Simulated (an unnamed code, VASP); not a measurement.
## Mg5CdS6: VASP beside the unnamed code

```xyz
12
Lattice="3.7434 -0.0002 0.0006 -0.0002 3.7425 0.0000 0.0014 -0.0004 15.7957" Properties=species:S:1:pos:R:3 pbc="T T T"
Mg    0.0002   -0.0002   10.4793
Mg    1.8718    1.8707    7.8989
Mg    0.0010    0.0008    5.3171
Mg    1.8731    1.8701    2.6969
Mg    1.8727    1.8718   13.0991
Cd   -0.0002   -0.0003   -0.0002
S     0.0000   -0.0007    7.8980
S     1.8722    1.8720    5.3038
S     0.0012   -0.0005    2.7281
S     1.8715    1.8710   -0.0003
S     0.0012    0.0002   13.0671
S     1.8722    1.8700   10.4927
```

Change from the starting cell: cell x1, atoms moved at random (sigma 0.1 Å) and cell strained at random (1.5 %), then relaxed without symmetry.

Alike in both runs: functional PBE; k mesh 4 × 4 × 1; occupations gaussian, width 0.1 eV; no spin polarisation.

The unnamed code relaxed the structure, and its values are those at the end. VASP's run is a single point on that final structure, the one shown.

|  | VASP | unnamed code |
| --- | --- | --- |
| version | VASP 6.6.1 | unnamed code |
| potentials or method | VASP PAW PBE potentials, release 64 (Mg, Cd, S) | scalar-relativistic, plane waves, PAW |
| plane-wave cutoff (eV) | 520 | 420 |
| valence electrons in the cell | 58 | 106 |

```csv
,VASP,unnamed code,unnamed code less VASP
gap on the k mesh at the Fermi level (eV),1.20,1.20,+0.006
least direct gap on the mesh (eV),1.91,1.93,+0.015
pressure (GPa),0.0,0.1,+0.14
rms of the force components (eV/Å),0.006,0.004,-0.0025
```

The functional is the same, so the differences come from potentials, cutoffs and numerics. VASP's potentials hold 58 valence electrons a cell and the unnamed code's 106, so a difference there can come from the potentials and not from the codes.

Time and hardware:

- unnamed code: 10 s of wall time on 4 threads of an Intel Xeon 6975P-C (Granite Rapids), started by `dft run input.yaml --threads 4 --pin off --max-ram 8192MiB --backend cpu --events-out ev --progress --plain --runs-dir out`.

Each run was timed once on a shared host, so it is rough. The unnamed code's time covers its whole relaxation, of 5 steps. The unnamed code was a development build. These times show the scale of the cost.
